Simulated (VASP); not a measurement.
Runs of VASP 6.6.1 on Cd2SeO. Symmetry: P3m1, No. 156, trigonal system. Conventional cell: a = 3.933 Å, b = 3.933 Å, c = 6.549 Å, α = 90.00°, β = 90.00°, γ = 120.00°. O (site symmetry 3m) has 4 Cd at 2.17 to 2.33 Å within 2.9 Å. Within 3.4 Å of Se (site symmetry 3m) lie 4 Cd at 2.58 to 2.65 Å. Within 2.9 Å of Cd (site symmetry 3m) lie 1 O at 2.17 Å and 3 Se at 2.58 Å. Cd (site symmetry 3m) has 3 O at 2.33 Å and 1 Se at 2.65 Å within 3.1 Å. 

| level | potentials or basis | spin | k mesh | gap on the mesh (eV) | pressure (GPa) | largest force (eV/Å) |
| --- | --- | --- | --- | --- | --- | --- |
| PBEsol | VASP PAW PBE potentials, release 64 (O, Se, Cd) | off | 6 × 6 × 4 | none | -0.8 | 0.07 |
| PBE | VASP PAW PBE potentials, release 64 (O, Se, Cd) | off | 6 × 6 × 2 | none | 2.8 | 0.14 |
| LDA | VASP PAW LDA potentials, release 64 (O, Se, Cd) | off | 6 × 6 × 2 | none | (a) | 0.06 |
| PBE | VASP PAW PBE potentials, release 64 (O, Se, Cd) | non-collinear, zero start, SOC | 6 × 6 × 2 | - | 2.8 | 0.14 |

Alike in all rows: task single point; cell as given; cutoff (eV) 600; smearing fermi-dirac 0.02 eV.

Problem. Fill in the values left out.

Solution. (a) -3.4.

Caveats: some runs use coarse meshes; semilocal functionals underestimate gaps, and a narrow one can read as zero (at least some runs); the PAW data sets were made with another functional, which shifts forces and pressure a little (at least some runs).

A k mesh can miss the band edges, and rows without SOC leave out spin-orbit coupling on Cd, Se.

A gap of «none» marks levels without a gap at the run's occupations.

Wall time of the runs with 4 atoms in the input: LDA single point, 40 s; PBE single point, 50 s; PBEsol single point, 68 s; PBE single point with spin-orbit coupling, 4.5 min. They ran on one MPI rank of Intel Xeon (Emerald Rapids). Launch command of the longest: `mpirun -np 1 vasp_ncl > vasp.out`. The times give a sense of scale, and aren't a controlled comparison. The hosts were shared with other jobs.
